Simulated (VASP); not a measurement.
# LiMg (Pmma) in VASP: a series of runs, part 2 of 2

VASP 6.6.1. The steps go on from the part before.

## 3. Relaxation of volume and atoms at fixed shape, LDA

This run uses another cell than the first one, of 20.24 Å³/atom.

INCAR

```
SYSTEM = LiMg
PREC = Accurate ; ENCUT = 600
EDIFF = 1E-6 ; ISMEAR = 1
SIGMA = 0.05 ; LREAL = .False.
LASPH = .True. ; NELM = 100
ALGO = Normal ; ISIF = 8
LWAVE = .False. ; LCHARG = .False.
GGA = CA ; IBRION = 2
NSW = 50 ; EDIFFG = -0.02
```

KPOINTS

```
Automatic mesh
0
Gamma
  8 12 8
  0 0 0
```

POSCAR

```
LiMg
1.0
    4.9126250000      0.0000000000      0.0000000000
    0.0000000000      3.3402490000      0.0000000000
    0.0000000000      0.0000000000      4.9339590000
Li Mg
2 2
Direct
    0.7500000000      0.0000000000      0.2571170000
    0.2500000000      0.0000000000      0.7428830000
    0.2500000000      0.5000000000      0.2438730000
    0.7500000000      0.5000000000      0.7561270000
```

Potentials or basis: VASP PAW LDA potentials, release 64 (Li_sv, Mg).

The run is started by

```
cat potpaw_LDA.64/Li_sv/POTCAR potpaw_LDA.64/Mg/POTCAR > POTCAR
mpirun -np 1 vasp_std > vasp.out
```

OUTCAR:

```text
SYSTEM = LiMg
   PREC = Accurate
   ENCUT = 600
   EDIFF = 1E-6
   ISMEAR = 1
   LREAL = .False.
   LASPH = .True.
   NELM = 100
   ISIF = 8
   GGA = CA
   IBRION = 2
   NSW = 50
   EDIFFG = -0.02

 ion  position               nearest neighbor table
   1  0.750  0.000  0.257-   3 2.97   3 2.97   3 2.97   3 2.97   4 2.98   4 2.98   4 2.98   4 2.98

   2  0.250  0.000  0.743-   4 2.97   4 2.97   4 2.97   4 2.97   3 2.98   3 2.98   3 2.98   3 2.98

   3  0.250  0.500  0.244-   1 2.97   1 2.97   1 2.97   1 2.97   2 2.98   2 2.98   2 2.98   2 2.98
                             4 3.44   4 3.44   4 3.52   4 3.52
   4  0.750  0.500  0.756-   2 2.97   2 2.97   2 2.97   2 2.97   1 2.98   1 2.98   1 2.98   1 2.98
                             3 3.44   3 3.44   3 3.52   3 3.52

  LATTYP: Found a simple orthorhombic cell.
 ALAT       =     3.3402490000
 B/A-ratio  =     1.4707361637
 C/A-ratio  =     1.4771231127

  Lattice vectors:

 A1 = (   0.0000000000,  -3.3402490000,   0.0000000000)
 A2 = (   4.9126250000,   0.0000000000,   0.0000000000)
 A3 = (   0.0000000000,   0.0000000000,   4.9339590000)

Analysis of symmetry for initial positions (statically):
=====================================================================
 Subroutine PRICEL returns:
 Original cell was already a primitive cell.

 Routine SETGRP: Setting up the symmetry group for a
 simple orthorhombic supercell.

 Subroutine GETGRP returns: Found  8 space group operations
 (whereof  4 operations were pure point group operations)
 out of a pool of  8 trial point group operations.

The static configuration has the point symmetry C_2h.
 The point group associated with its full space group is D_2h.

Analysis of symmetry for dynamics (positions and initial velocities):
=====================================================================
 Subroutine PRICEL returns:
 Original cell was already a primitive cell.

 Routine SETGRP: Setting up the symmetry group for a
 simple orthorhombic supercell.

 Subroutine GETGRP returns: Found  8 space group operations
 (whereof  4 operations were pure point group operations)
 out of a pool of  8 trial point group operations.

The dynamic configuration has the point symmetry C_2h.
 The point group associated with its full space group is D_2h.

 Subroutine INISYM returns: Found  8 space group operations
 (whereof  4 operations are pure point group operations),
 and found     1 'primitive' translations

----------------------------------------------------------------------------------------

                                     Primitive cell

  volume of cell :      80.9633

  direct lattice vectors                    reciprocal lattice vectors
     4.912625000  0.000000000  0.000000000     0.203557161  0.000000000  0.000000000
     0.000000000  3.340249000  0.000000000     0.000000000  0.299378879  0.000000000
     0.000000000  0.000000000  4.933959000     0.000000000  0.000000000  0.202676998

  length of vectors
     4.912625000  3.340249000  4.933959000     0.203557161  0.299378879  0.202676998

  position of ions in fractional coordinates (direct lattice)
     0.750000000  0.000000000  0.257117000
     0.250000000  0.000000000  0.742883000
     0.250000000  0.500000000  0.243873000
     0.750000000  0.500000000  0.756127000

  ion indices of the primitive-cell ions
   primitive index   ion index
                 1           1
                 2           2
[... 60 lines left out ...]
   dimension x,y,z NGXF=    80 NGYF=   56 NGZF=   80
   ions per type =               2   2
   NGX,Y,Z   is equivalent  to a cutoff of  13.54, 13.94, 13.48 a.u.
   NGXF,Y,Z  is equivalent  to a cutoff of  27.07, 27.87, 26.96 a.u.
 SYSTEM =  LiMg
   PREC   = accura    normal or accurate (medium, high low for compatibility)
   ISTART =      0    job   : 0-new  1-cont  2-samecut
   ICHARG =      2    charge: 1-file 2-atom 10-const
   ISPIN  =      1    spin polarized calculation?
   LNONCOLLINEAR =      F non collinear calculations
   LSORBIT =      F    spin-orbit coupling
   LASPH  =      T    aspherical Exc in radial PAW
   ENCUT  =  600.0 eV  44.10 Ry    6.64 a.u.   9.81  6.67  9.85*2*pi/ulx,y,z
   NELM   =    100;   NELMIN=  2; NELMDL= -5     # of ELM steps
   EDIFF  = 0.1E-05   stopping-criterion for ELM
   LREAL  =      F    real-space projection
   EDIFFG = -.2E-01   stopping-criterion for IOM
   NSW    =     50    number of steps for IOM
   IBRION =      2    ionic relax: 0-MD 1-quasi-New 2-CG
   NFREE  =      1    steps in history (QN), initial steepest desc. (CG)
   ISIF   =      8    stress and relaxation
   ISYM   =      2    0-nonsym 1-usesym 2-fastsym
   POTIM  = 0.5000    time-step for ionic-motion
   TEBEG  =    0.0;   TEEND  =   0.0 temperature during run
   PSTRESS=    0.0 pullay stress
   NELECT =      10.0000    total number of electrons
   NUPDOWN=      -1.0000    fix difference up-down
   EMIN   =  10.00;   EMAX   =-10.00  energy-range for DOS
   EFERMI =   0.00;   METHOD = LEGACY
   ISMEAR =     1;   SIGMA  =   0.05  broadening in eV -4-tet -1-fermi 0-gaus
   EFERMI_NEDOS =   21; number of points for ismear=-14 and -15
   IALGO  =     38    algorithm
   IMIX   =      4    mixing-type and parameters
     AMIX     =   0.40;   BMIX     =  1.00
     AMIX_MAG =   1.60;   BMIX_MAG =  1.00
  volume/ion in A,a.u.               =      20.24       136.59
  Fermi-wavevector in a.u.,A,eV,Ry     =   0.815290  1.540675  9.043765  0.664698
  Thomas-Fermi vector in A             =   1.925351
   LORBIT       =      0    0 simple, 1 ext, 2 COOP (PROOUT), +10 PAW based schemes
   GGA     = CA    functional components
   LHFCALC =     F    Hartree Fock is set to
   AEXX    =    0.0000 exact exchange contribution
   IVDW    =     0    specifies the selected vdW correction
   LEPSILON=     F    determine dielectric tensor
   LRPA    =     F    only Hartree local field effects (RPA)
 conjugate gradient relaxation of ions
 non-spin polarized calculation
 Methfessel and Paxton  Order N= 1 SIGMA  =   0.05
  energy-cutoff  :      600.00
  volume of cell :       80.96
 maximum number of plane-waves:      2732
 NGX is ok and might be reduce to    40

--------------------------------------- Ionic step        1  -------------------------------------------

 number of electron      10.0000000 magnetization

 number of electron       9.9999989 magnetization

 Free energy of the ion-electron system (eV)
  ---------------------------------------------------
  ext. energy  EPLUGINS =         0.00000000
  ---------------------------------------------------
  free energy    TOTEN  =        -8.00152605 eV

  energy without entropy =       -8.00103388  energy(sigma->0) =       -8.00136199

------------------------ aborting loop because EDIFF is reached ----------------------------------------

  FORCE on cell =-STRESS in cart. coord.  units (eV):
  Direction    XX          YY          ZZ          XY          YZ          ZX
  --------------------------------------------------------------------------------------
  -------------------------------------------------------------------------------------
  Total       -1.0499234     -0.6628617     -1.1854089      0.0000000      0.0000000      0.0000000
  in kB      -20.7768743    -13.1173325    -23.4579892      0.0000000      0.0000000      0.0000000
  external PRESSURE =     -19.1173986 kB  Pullay stress =       0.0000000 kB
[... 63 lines left out ...]
--------------------------------------- Ionic step        3  -------------------------------------------

 number of electron      10.0000008 magnetization

 Free energy of the ion-electron system (eV)
  ---------------------------------------------------
  ext. energy  EPLUGINS =         0.00000000
  ---------------------------------------------------
  free energy    TOTEN  =        -8.03986598 eV

  energy without entropy =       -8.03946100  energy(sigma->0) =       -8.03973099

 E-fermi :   2.0074     XC(G=0):  -8.4263

 val. band max:        2.0058721642   @ k =   0.2500   0.4167   0.2500
 cond. band min:       2.0193119260   @ k =   0.2500   0.3333   0.5000
 fundamental gap:      0.0134397617
 Fermi energy:         2.0074474298

 k-point     1 :       0.0000    0.0000    0.0000
  band No.  band energies     occupation
      1     -43.1181      2.00000
      2     -43.1136      2.00000
      3      -3.7232      2.00000
      4       1.2360      2.00000
      5       1.2732      2.00000
      6       2.1421     -0.00093
      7       4.2112      0.00000
      8       6.9081      0.00000
      9       6.9476      0.00000
[... 265 lines left out ...]
 k-point    24 :       0.3750    0.3333    0.0000
  band No.  band energies     occupation
      1     -43.1139      2.00000
      2     -43.1123      2.00000
      3      -1.5760      2.00000
      4      -0.1575      2.00000
      5       2.4993     -0.00000
      6       3.4022      0.00000
      7       3.5692      0.00000
      8       5.0929      0.00000
      9       6.2165      0.00000

 [... further k-points ...]
[... 5 lines left out ...]
  --------------------------------------------------------------------------------------
  -------------------------------------------------------------------------------------
  Total       -0.1195425      0.2750150     -0.2613591      0.0000000      0.0000000     -0.0000000
  in kB       -2.5490055      5.8641470     -5.5729636      0.0000000      0.0000000     -0.0000000
  external PRESSURE =      -0.7526074 kB  Pullay stress =       0.0000000 kB
[... 19 lines left out ...]
  FREE ENERGIE OF THE ION-ELECTRON SYSTEM (eV)
  ---------------------------------------------------
  free  energy   TOTEN  =        -8.0398659767 eV

  energy  without entropy=       -8.0394610019  energy(sigma->0) =       -8.03973099

 reached required accuracy - stopping structural energy minimisation
```

Wall time 6.2 min (1 thread of Intel Xeon 8259CL, shared host); peak memory 0.31 GiB.

Results:

```yaml
Free_energy: -8.0399 eV
Relaxed_volume: 18.78 Å³/atom
Relaxed_cell: a = 4.792 Å, b = 3.258 Å, c = 4.813 Å, α = 90.00°, β = 90.00°, γ = 90.00°
Space_group_after_relaxing_to_0.1_Å: Pmma (No. 51)
Energy_gained_by_relaxing: 9.6 meV/atom
Ionic_steps: 3
Pressure_after_relaxing: -0.1 GPa
Largest_force_after_relaxing: 0.015 eV/Å
Band_gap_on_the_k_mesh: zero (bands 5 and 6 overlap by 4.35 eV)
```

Forces in eV/Å, atoms in the order of the input:
```
Li   0.000  0.000 -0.015
Li   0.000  0.000  0.015
Mg   0.000  0.000  0.012
Mg   0.000  0.000 -0.012
```

Step by step:
| step | energy change (eV) | largest force (eV/Å) | pressure (GPa) | volume (Å³) |
| --- | --- | --- | --- | --- |
| 1 | 0.0000 | 0.0153 | -1.91 | 80.96 |
| 2 | -0.0267 | 0.0153 | -1.12 | 78.17 |
| 3 | -0.0383 | 0.0147 | -0.08 | 75.14 |

Final structure:
```xyz
4
Lattice="4.7919 0.0000 0.0000 0.0000 3.2581 0.0000 0.0000 0.0000 4.8127" Properties=species:S:1:pos:R:3 pbc="T T T"
Li    3.5939    0.0000    1.2359
Li    1.1980    0.0000    3.5768
Mg    1.1980    1.6291    1.1742
Mg    3.5939    1.6291    3.6385
```

Levels at points of the mesh, in eV from the Fermi level:
| k point | band 1 | band 2 | band 3 | band 4 | band 5 | band 6 | band 7 | band 8 | band 9 |
| --- | --- | --- | --- | --- | --- | --- | --- | --- | --- |
| (0.00, 0.00, 0.00) | -45.13 | -45.12 | -5.73 | -0.77 | -0.73 | 0.13 | 2.20 | 4.90 | 4.94 |
| (0.50, 0.00, 0.00) | -45.12 | -45.12 | -4.33 | -4.33 | 0.76 | 0.76 | 2.39 | 2.39 | 7.39 |
| (0.00, 0.50, 0.00) | -45.12 | -45.12 | -3.25 | -1.89 | 2.30 | 2.33 | 2.36 | 2.62 | 2.80 |
| (0.50, 0.50, 0.00) | -45.12 | -45.12 | -1.65 | -1.65 | -0.82 | -0.82 | 3.90 | 3.90 | 4.27 |
| (0.00, 0.00, 0.50) | -45.12 | -45.12 | -4.39 | -4.30 | 0.78 | 0.79 | 2.40 | 2.46 | 7.25 |
| (0.50, 0.00, 0.50) | -45.12 | -45.12 | -3.55 | -3.55 | -2.05 | -2.05 | 7.28 | 7.28 | 8.24 |
| (0.00, 0.50, 0.50) | -45.12 | -45.12 | -1.67 | -1.65 | -0.88 | -0.78 | 3.90 | 3.94 | 4.25 |
| (0.50, 0.50, 0.50) | -45.12 | -45.12 | -0.57 | -0.57 | -0.51 | -0.51 | 0.53 | 0.53 | 2.38 |

Caveat: the cutoff is under 1.25 times the usual one of these potentials, so pressure, stress and relaxed cells hold a basis-set (Pulay) error.
